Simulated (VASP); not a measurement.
# H4C19 in VASP: a series of runs, part 2 of 2

VASP 6.6.1. Earlier steps stand in the parts before.

## Step 4: Single point, PBE+D3(BJ)

The input, INCAR:

```
  PREC = Accurate
  ENCUT = 520
  EDIFF = 1E-7
  ISMEAR = -1
  SIGMA = 0.05
  LREAL = Auto
  LASPH = True
  NELM = 80
  ALGO = Normal
  ISIF = 2
  LWAVE = False
  LCHARG = False
  GGA = PE
  IVDW = 12
  NBANDS = 57
```

The input, KPOINTS:

```
regular mesh
0
Gamma
  2 2 1
```

The input, POSCAR:

```
H4C19
1.0
    7.3980000000      0.0000000000      0.0000000000
   -3.6990000000      6.4068560000      0.0000000000
    0.0000000000      0.0000000000     12.0000000000
C H
19 4
Direct
   -0.0024431283     -0.0015996926      0.0608103333
    0.2193177848      0.1092787164      0.0606613333
   -0.0031165078      0.3316885849      0.0604417500
    0.2199557700      0.4432045921      0.0606844167
   -0.0025149880      0.6656280397      0.0604900000
    0.2193628301      0.7765969767      0.0606406667
    0.3302716165     -0.0016457370      0.0604530833
    0.5533207112      0.1099096031      0.0599425833
    0.3308610098      0.3323427279      0.0605771667
    0.5527196692      0.4432395546      0.0602021667
    0.3308933548      0.6650648930      0.0606622500
    0.5526394005      0.7759473601      0.0606792500
    0.6641533993     -0.0009830095      0.0604183333
    0.8860155531      0.1099437852      0.0606142500
    0.6642327796      0.3317269812      0.0596500833
    0.8859328788      0.4425854116      0.0599913333
    0.6635558624      0.6649806083      0.0605928333
    0.8866201546      0.7765247104      0.0606801667
    0.6916715882      0.2990814840      0.3451699167
    0.7387531835      0.4581414035      0.3183894167
    0.5336365012      0.1920423996      0.3149970000
    0.7997855516      0.2533345529      0.3103240833
    0.6945143407      0.2928526878      0.4362603333
```

Launch:

```sh
$ cat potpaw_PBE.64/C/POTCAR potpaw_PBE.64/H/POTCAR > POTCAR
$ mpirun -np 1 vasp_std > vasp.out
```

Run time: 10 min. Hardware: 1 thread of Intel Xeon 8259CL, shared host; peak memory 0.59 GiB.

It converged, with:

```yaml
Free_energy: -191.4487 eV
Largest_force: 0.032 eV/Å
Band_gap_on_the_k_mesh: 0.07 eV
Dispersion_energy_per_atom: -0.078 eV
```

Forces in eV/Å, atoms in the order of the input:
```
C    0.005 -0.008  0.001
C   -0.006 -0.012  0.002
C   -0.003 -0.004 -0.001
C    0.009  0.011 -0.002
C    0.003  0.012 -0.002
C   -0.002  0.000 -0.002
C   -0.007 -0.001 -0.001
C    0.010  0.005  0.003
C    0.001  0.007 -0.002
C   -0.005  0.009  0.003
C    0.009 -0.003  0.001
C   -0.003 -0.012 -0.002
C   -0.008  0.012  0.002
C   -0.005  0.001 -0.001
C    0.006 -0.007  0.002
C    0.003 -0.009 -0.001
C   -0.009 -0.011  0.004
C    0.006  0.009 -0.002
C   -0.001 -0.003 -0.010
H   -0.006  0.026 -0.007
H   -0.020 -0.017 -0.006
H    0.021 -0.007 -0.010
H    0.003 -0.001  0.032
```

Levels at points of the mesh, in eV from the valence-band top:
```
           k point  band 37  band 38  band 39  band 40  band 41  band 42  band 43  band 44
(0.00, 0.00, 0.00)    -3.01    -3.01     0.00     0.00     0.07     0.07     3.04     4.15
(0.50, 0.00, 0.00)    -2.62    -2.61    -2.61    -2.33     1.71     2.54     2.54     2.56
(0.00, 0.50, 0.00)    -2.62    -2.61    -2.61    -2.33     1.71     2.54     2.54     2.56
(0.50, 0.50, 0.00)    -2.62    -2.62    -2.61    -2.33     1.71     2.54     2.54     2.56
```

Caveat: the k points lie up to 0.49 Å⁻¹ apart; there is no dipole correction, which matters where the two faces differ.

## Step 5: Single point, PBE+D3(BJ)

The input, INCAR:

```
PREC     = Accurate       # precision mode
ENCUT    = 520            # plane-wave cutoff, eV
EDIFF    = 1E-7           # SCF threshold, eV
ISMEAR   = -1             # smearing method
SIGMA    = 0.05           # smearing width, eV
LREAL    = Auto         
LASPH    = T              # aspherical terms in the spheres
NELM     = 60             # most SCF steps
ALGO     = Normal         # electronic algorithm
ISIF     = 2              # what is computed and relaxed
LWAVE    = F              # write WAVECAR
LCHARG   = F              # write CHGCAR
GGA      = PE             # functional
IVDW     = 12             # dispersion correction
NBANDS   = 57             # bands
```

KPOINTS is that of step 4.

The input, POSCAR:

```
H4C19
1.0
    7.3980000000      0.0000000000      0.0000000000
   -3.6990000000      6.4068560000      0.0000000000
    0.0000000000      0.0000000000     12.0000000000
C H
19 4
Direct
   -0.0034749439     -0.0017638917      0.0602500833
    0.2181165716      0.1090263305      0.0602139167
   -0.0039909012      0.3311149806      0.0597226667
    0.2185988674      0.4423967075      0.0601170000
   -0.0039408328      0.6649058446      0.0600017500
    0.2185655767      0.7761881959      0.0601905833
    0.3293848710     -0.0022180926      0.0601251667
    0.5519822798      0.1091000016      0.0597200000
    0.3294220492      0.3316234983      0.0601765000
    0.5519268560      0.4428456016      0.0599927500
    0.3298675730      0.6648949188      0.0602051667
    0.5514562574      0.7757054318      0.0602434167
    0.6627498706     -0.0016989612      0.0599548333
    0.8852282345      0.1095481153      0.0599452500
    0.6632232800      0.3315690254      0.0594850833
    0.8847625169      0.4423355231      0.0594934167
    0.6626924729      0.6644290117      0.0602160000
    0.8852844464      0.7757265030      0.0602287500
    0.7789833280      0.3008314843      0.3467507500
    0.8221826963      0.4598687718      0.3218582500
    0.6241520289      0.1912935143      0.3135305000
    0.8931967536      0.2622002118      0.3131462500
    0.7764362086      0.2899640635      0.4377645000
```

Potentials or basis: VASP PAW PBE potentials, release 64 (C, H).

Launch:

```sh
$ cat potpaw_PBE.64/C/POTCAR potpaw_PBE.64/H/POTCAR > POTCAR
$ mpirun -np 1 vasp_std > vasp.out
```

OUTCAR:

```text
PREC = Accurate
   ENCUT = 520
   EDIFF = 1E-7
   ISMEAR = -1
   LREAL = Auto
   LASPH = T
   NELM = 60
   ISIF = 2
   GGA = PE
   IVDW = 12
 IVDW          = 12

 ion  position               nearest neighbor table
   1  0.997  0.998  0.060-   2 1.42  18 1.43  14 1.43
   2  0.218  0.109  0.060-   1 1.42   7 1.43   9 1.43
   3  0.996  0.331  0.060-  14 1.42  16 1.43   4 1.43
   4  0.219  0.442  0.060-   9 1.42  11 1.43   3 1.43
   5  0.996  0.665  0.060-  18 1.42   6 1.43  16 1.43
   6  0.219  0.776  0.060-   7 1.42   5 1.43  11 1.43
[... 10 lines left out ...]
  17  0.663  0.664  0.060-  10 1.42  12 1.43  18 1.43
  18  0.885  0.776  0.060-   5 1.42   1 1.43  17 1.43
  19  0.779  0.301  0.347-  23 1.09  21 1.10  20 1.10  22 1.10
  20  0.822  0.460  0.322-  19 1.10
  21  0.624  0.191  0.314-  19 1.10
  22  0.893  0.262  0.313-  19 1.10
  23  0.776  0.290  0.438-  19 1.09

  LATTYP: Found a hexagonal cell.
 ALAT       =     7.3980000000
 C/A-ratio  =     1.6220600162

  Lattice vectors:

[... 202 lines left out ...]
 cond. band min:      -1.4969577830   @ k =   0.0000   0.0000   0.0000
 fundamental gap:      0.0505594365
 Fermi energy:        -1.5220876884

 k-point     1 :       0.0000    0.0000    0.0000
  band No.  band energies     occupation
      1     -21.0428      2.00000
      2     -18.4702      2.00000
      3     -18.4691      2.00000
      4     -18.4670      2.00000
      5     -18.4662      2.00000
      6     -18.4388      2.00000
[... 209 lines left out ...]
     51       4.0056      0.00000
     52       4.2197      0.00000
 [bands above 52 left out]

------------------------ aborting loop because EDIFF is reached ----------------------------------------

 Edisp (eV)   -1.78550

 E8    (eV) :    -0.5396

  FORCE on cell =-STRESS in cart. coord.  units (eV):
  Direction    XX          YY          ZZ          XY          YZ          ZX
  --------------------------------------------------------------------------------------
  -------------------------------------------------------------------------------------
  Total       0.93413     0.93427    -0.17596    -0.01269     0.00529    -0.00899
  in kB       2.63136     2.63173    -0.49566    -0.03575     0.01490    -0.02533
  external pressure =        1.59 kB  Pullay stress =        0.00 kB

 VOLUME and BASIS-vectors are now :
 -----------------------------------------------------------------------------
  energy-cutoff  :      520.00
  volume of cell :      568.78
      direct lattice vectors                 reciprocal lattice vectors
     7.398000000  0.000000000  0.000000000     0.135171668  0.078041398  0.000000000
    -3.699000000  6.406856000  0.000000000     0.000000000  0.156082796  0.000000000
     0.000000000  0.000000000 12.000000000     0.000000000  0.000000000  0.083333333

 POSITION                                       TOTAL-FORCE (eV/Angst)
 -----------------------------------------------------------------------------------
      3.67982      6.39555      0.72300         0.004833      0.010668      0.001010
      1.21034      0.69852      0.72257        -0.013821      0.000705      0.001658
      6.14368      2.12141      0.71667         0.006171     -0.005165     -0.001757
     -0.01923      2.83437      0.72140         0.000471     -0.006463     -0.002566
      4.90936      4.25996      0.72002        -0.007347     -0.001930     -0.000553
     -1.25417      4.97293      0.72229         0.006214      0.002925     -0.001244
[... 15 lines left out ...]
      5.63799      1.67988      3.75776         0.017052     -0.004101     -0.009871
      4.67150      1.85776      5.25317         0.000305     -0.001406      0.034149
 -----------------------------------------------------------------------------------
    total drift:                                0.008114     -0.000370      0.026758

  FREE ENERGIE OF THE ION-ELECTRON SYSTEM (eV)
  ---------------------------------------------------
  free  energy   TOTEN  =      -191.4460470070 eV

  energy  without entropy=     -191.3799994646  energy(sigma->0) =     -191.41302324
```

stdout:

```text
POSCAR found type information on POSCAR C H
 POSCAR found :  2 types and      23 ions
 scaLAPACK will be used
 LDA part: xc-table for (Slater+PW92), standard interpolation
 POSCAR, INCAR and KPOINTS ok, starting setup
 FFT: planning ... GRIDC
 FFT: planning ... GRID_SOFT
 FFT: planning ... GRID
 WAVECAR not read
 entering main loop
```

Wall time 8.4 min (1 thread of Intel Xeon 8259CL, shared host); peak memory 0.59 GiB.

Results:

```
Free energy                : -191.4460 eV
Largest force              : 0.034 eV/Å
Band gap on the k mesh     : 0.05 eV
Dispersion energy per atom : -0.078 eV
```

Forces in eV/Å, atoms in the order of the input:
```
C    0.005  0.011  0.001
C   -0.014  0.001  0.002
C    0.006 -0.005 -0.002
C    0.000 -0.006 -0.003
C   -0.007 -0.002 -0.001
C    0.006  0.003 -0.001
C    0.008 -0.004 -0.003
C    0.007 -0.011  0.005
C   -0.006 -0.002 -0.001
C    0.006  0.010  0.002
C    0.001  0.008  0.001
C   -0.006  0.002 -0.001
C   -0.013  0.000  0.003
C    0.006  0.004 -0.003
C    0.000  0.006 -0.001
C   -0.009  0.002 -0.004
C    0.005 -0.011  0.003
C    0.002 -0.007 -0.001
C    0.006  0.000 -0.009
H   -0.006  0.022 -0.006
H   -0.015 -0.014 -0.007
H    0.017 -0.004 -0.010
H    0.000 -0.001  0.034
```

Caveat: the k points lie up to 0.49 Å⁻¹ apart; there is no dipole correction, which matters where the two faces differ.

## Step 6: Single point, PBE+D3(BJ)

The input, INCAR:

```
SYSTEM = H4C19
ALGO = Normal ; EDIFF = 1E-7
ENCUT = 520 ; GGA = PE
ISIF = 2 ; ISMEAR = -1
IVDW = 12 ; LASPH = .True.
LCHARG = .False. ; LREAL = Auto
LWAVE = .False. ; NBANDS = 57
NELM = 80 ; PREC = Accurate
SIGMA = 0.05
```

The input, KPOINTS:

```
k-points
0
Gamma
  2 2 1
  0 0 0
```

The input, POSCAR:

```
H4C19
1.0
    7.3980000000      0.0000000000      0.0000000000
   -3.6990000000      6.4068560000      0.0000000000
    0.0000000000      0.0000000000     12.0000000000
C H
19 4
Direct
   -0.0024243159     -0.0012411704      0.0602621667
    0.2190647659      0.1094939546      0.0603482500
   -0.0028197913      0.3313487926      0.0596118333
    0.2194249117      0.4424664765      0.0601046667
   -0.0031606351      0.6650388272      0.0601055000
    0.2197937042      0.7765376653      0.0603080000
    0.3305437235     -0.0019795981      0.0603475833
    0.5528246967      0.1091730484      0.0600380000
    0.3301897428      0.3317544518      0.0603109167
    0.5531490042      0.4432077137      0.0602388333
    0.3309195523      0.6654025001      0.0603000833
    0.5524098724      0.7761682173      0.0603426667
    0.6635491887     -0.0015691004      0.0600526667
    0.8864699464      0.1099106957      0.0598532500
    0.6642884034      0.3320942440      0.0598310000
    0.8857317296      0.4428011181      0.0596052500
    0.6638684243      0.6646806171      0.0603308333
    0.8861302986      0.7758104755      0.0603194167
    0.8586961306      0.2997515474      0.3463345000
    0.9067106482      0.4597351650      0.3209506667
    0.7104838395      0.1917308583      0.3059458333
    0.9780822485      0.2619074004      0.3208376667
    0.8395461338      0.2856624216      0.4369530000
```

Potentials or basis: VASP PAW PBE potentials, release 64 (C, H).

Launch:

```sh
$ cat potpaw_PBE.64/C/POTCAR potpaw_PBE.64/H/POTCAR > POTCAR
$ mpirun -np 1 vasp_std > vasp.out
```

Run time: 8.5 min. Hardware: 1 thread of Intel Xeon 8259CL, shared host; peak memory 0.59 GiB.

Results (log left out):

```yaml
Free_energy: -191.4471 eV
Largest_force: 0.027 eV/Å
Band_gap_on_the_k_mesh: 0.07 eV
Dispersion_energy_per_atom: -0.078 eV
```

Forces on the atoms (eV/Å):
```
C   -0.002  0.006  0.001
C   -0.015 -0.002  0.002
C    0.006 -0.001 -0.001
C    0.003 -0.005 -0.002
C   -0.007  0.000 -0.002
C    0.011  0.005  0.002
C    0.006 -0.003 -0.003
C    0.004 -0.007  0.003
C   -0.009 -0.005  0.000
C    0.010  0.009  0.001
C    0.001  0.008 -0.002
C   -0.009  0.002 -0.003
C   -0.014 -0.001  0.002
C    0.007  0.004 -0.001
C   -0.001  0.009  0.000
C   -0.004  0.003 -0.003
C    0.006 -0.011  0.004
C    0.002 -0.009 -0.004
C    0.002 -0.001  0.001
H   -0.005  0.024 -0.007
H   -0.014 -0.016 -0.011
H    0.023 -0.005 -0.006
H   -0.002 -0.003  0.027
```

Levels at points of the mesh, in eV from the valence-band top:
| k point | band 36 | band 37 | band 38 | band 39 | band 40 | band 41 | band 42 | band 43 | band 44 | band 45 |
| --- | --- | --- | --- | --- | --- | --- | --- | --- | --- | --- |
| (0.00, 0.00, 0.00) | -4.50 | -3.01 | -3.01 | 0.00 | 0.00 | 0.07 | 0.07 | 3.03 | 4.15 | 4.80 |
| (0.50, 0.00, 0.00) | -2.63 | -2.62 | -2.61 | -2.61 | -2.33 | 1.71 | 2.54 | 2.54 | 2.56 | 2.56 |
| (0.00, 0.50, 0.00) | -2.63 | -2.62 | -2.61 | -2.61 | -2.33 | 1.71 | 2.54 | 2.54 | 2.56 | 2.56 |
| (0.50, 0.50, 0.00) | -2.62 | -2.62 | -2.61 | -2.61 | -2.32 | 1.71 | 2.54 | 2.54 | 2.56 | 2.56 |

Caveat: the k points lie up to 0.49 Å⁻¹ apart; there is no dipole correction, which matters where the two faces differ.

## Step 7: Single point, PBE+D3(BJ)

The input, INCAR:

```
PREC     = Accurate       # precision mode
ENCUT    = 520            # plane-wave cutoff, eV
EDIFF    = 1E-7           # SCF threshold, eV
ISMEAR   = -1             # smearing method
SIGMA    = 0.05           # smearing width, eV
LREAL    = Auto         
LASPH    = T              # aspherical terms in the spheres
NELM     = 60             # most SCF steps
ALGO     = Normal         # electronic algorithm
ISIF     = 2              # what is computed and relaxed
LWAVE    = F              # write WAVECAR
LCHARG   = F              # write CHGCAR
GGA      = PE             # functional
IVDW     = 12             # dispersion correction
NBANDS   = 57             # bands
```

The input, KPOINTS:

```
Automatic mesh
0
Gamma
  2 2 1
```

The input, POSCAR:

```
H4C19
1.0
    7.3980000000      0.0000000000      0.0000000000
   -3.6990000000      6.4068560000      0.0000000000
    0.0000000000      0.0000000000     12.0000000000
C H
19 4
Direct
   -0.0013503645     -0.0003500937      0.0607500000
    0.2201134212      0.1104039173      0.0610036667
   -0.0015772050      0.3320513213      0.0598346667
    0.2203496569      0.4430269699      0.0604642500
   -0.0022839695      0.6656413068      0.0607588333
    0.2210525729      0.7773087143      0.0609575000
    0.3317725559     -0.0012705140      0.0611168333
    0.5537055883      0.1097034177      0.0608700000
    0.3310835187      0.3323308656      0.0609174167
    0.5543741927      0.4439743924      0.0610059167
    0.3320101302      0.6663087168      0.0608678333
    0.5534654756      0.7770699076      0.0609554167
    0.6644364715     -0.0010200011      0.0606448333
    0.8877454019      0.1106740966      0.0601468333
    0.6653603124      0.3330012412      0.0607005833
    0.8867860367      0.4436985941      0.0602161667
    0.6651135650      0.6653879844      0.0609702500
    0.8870227500      0.7763620721      0.0609447500
    0.9381941779      0.2971153090      0.3441455833
    0.9870751460      0.4563684590      0.3168542500
    0.7872627332      0.1886763180      0.3063682500
    1.0546126144      0.2556512898      0.3177649167
    0.9238142631      0.2877723489      0.4350739167
```

Launch:

```sh
$ cat potpaw_PBE.64/C/POTCAR potpaw_PBE.64/H/POTCAR > POTCAR
$ mpirun -np 1 vasp_std > vasp.out
```

Wall time 8.8 min (1 thread of Intel Xeon 8259CL, shared host); peak memory 0.58 GiB.

The run converged. Its results:

```yaml
Free_energy: -191.4488 eV
Largest_force: 0.021 eV/Å
Band_gap_on_the_k_mesh: 0.09 eV
Dispersion_energy_per_atom: -0.078 eV
```

Forces in eV/Å, atoms in the order of the input:
```
C    0.005  0.020  0.003
C   -0.012 -0.011  0.001
C    0.011  0.001  0.002
C   -0.008 -0.005 -0.003
C    0.013 -0.009 -0.001
C    0.007 -0.009 -0.002
C   -0.004 -0.002 -0.001
C    0.010 -0.002  0.001
C   -0.011 -0.002 -0.002
C    0.007  0.005 -0.002
C    0.002  0.008 -0.002
C   -0.007 -0.010  0.000
C   -0.008  0.009  0.000
C    0.000  0.001  0.000
C    0.005  0.007  0.000
C    0.001  0.008  0.002
C   -0.012 -0.004  0.000
C    0.002 -0.003  0.000
C    0.002  0.002  0.004
H   -0.002  0.013 -0.006
H   -0.011 -0.010 -0.008
H    0.012 -0.005 -0.006
H    0.000 -0.001  0.020
```

Levels at points of the mesh, in eV from the valence-band top:
| k point | band 37 | band 38 | band 39 | band 40 | band 41 | band 42 | band 43 | band 44 |
| --- | --- | --- | --- | --- | --- | --- | --- | --- |
| (0.00, 0.00, 0.00) | -3.00 | -3.00 | 0.00 | 0.00 | 0.09 | 0.09 | 3.05 | 4.17 |
| (0.50, 0.00, 0.00) | -2.61 | -2.60 | -2.59 | -2.31 | 1.72 | 2.55 | 2.55 | 2.58 |
| (0.00, 0.50, 0.00) | -2.62 | -2.59 | -2.59 | -2.31 | 1.72 | 2.55 | 2.55 | 2.58 |
| (0.50, 0.50, 0.00) | -2.61 | -2.60 | -2.60 | -2.31 | 1.72 | 2.55 | 2.55 | 2.57 |

Caveat: the k points lie up to 0.49 Å⁻¹ apart; there is no dipole correction, which matters where the two faces differ.

## Step 8: The runs side by side

| cell | gap on the mesh (eV) | largest force (eV/Å) |
| --- | --- | --- |
| as given, atomic positions A | 0.09 | 0.02 |
| as given, atomic positions B | 0.07 | 0.03 |
| as given, atomic positions C | 0.05 | 0.03 |
| as given, atomic positions D | 0.07 | 0.03 |

Alike in all rows: task single point; level PBE+D3(BJ); potentials or basis VASP PAW PBE potentials, release 64 (C, H); no spin polarisation; k mesh 2 × 2 × 1; cutoff (eV) 520; smearing fermi-dirac 0.05 eV.

Caveats: all runs use coarse meshes; there is no dipole correction, which matters where the two faces differ.

Absolute energies hang on the potentials; compare differences alone.
